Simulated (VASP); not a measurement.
Crystal: Cu.

```
CELL_PARAMETERS angstrom
0.00000 1.79096 1.79096
1.79096 0.00000 1.79096
1.79096 1.79096 0.00000
ATOMIC_POSITIONS crystal
Cu 0.00000 0.00000 0.00000
```

| Quantity | Value |
| --- | --- |
| Program | VASP 6.6.1 |
| Task | relaxation of cell and atoms |
| Functional | PBE |
| Potentials or basis | VASP PAW PBE potentials, release 64 (Cu) |
| Cutoff | 600 eV |
| k mesh | 20 × 20 × 20 |
| Occupations | methfessel-paxton, width 0.2 eV |
| Spin | no spin polarisation |

At the start: pressure 6.8 GPa; volume 11.49 Å³/atom.

Question: Where does the relaxation end?

Answer: Over 3 steps the energy falls by 10.5 meV/atom and the volume is 12.01 Å³/atom (+4.5 %); space group Fm-3m (No. 225, to 0.1 Å) before and after.

The path:
```tsv
step	energy change (eV)	largest force (eV/Å)	pressure (GPa)	volume (Å³)
1	0.0000	0.0000	6.79	11.49
2	-0.0073	0.0000	-3.26	12.32
3	-0.0105	0.0000	0.02	12.01
```

Final structure:
```cif
data_structure
_symmetry_space_group_name_H-M 'P 1'
_symmetry_Int_Tables_number 1
_cell_length_a 2.5704
_cell_length_b 2.5704
_cell_length_c 2.5704
_cell_angle_alpha 60.000
_cell_angle_beta 60.000
_cell_angle_gamma 60.000
_cell_volume 12.01
loop_
_atom_site_label
_atom_site_type_symbol
_atom_site_fract_x
_atom_site_fract_y
_atom_site_fract_z
_atom_site_occupancy
Cu1 Cu 0.00000 0.00000 0.00000 1
```

Cost: the PBE cell relaxation behind this needed 56 s of wall time on one MPI rank of Intel Xeon 8481C. The command was `mpirun -np 1 vasp_std > vasp.out`. The host was shared with other jobs.
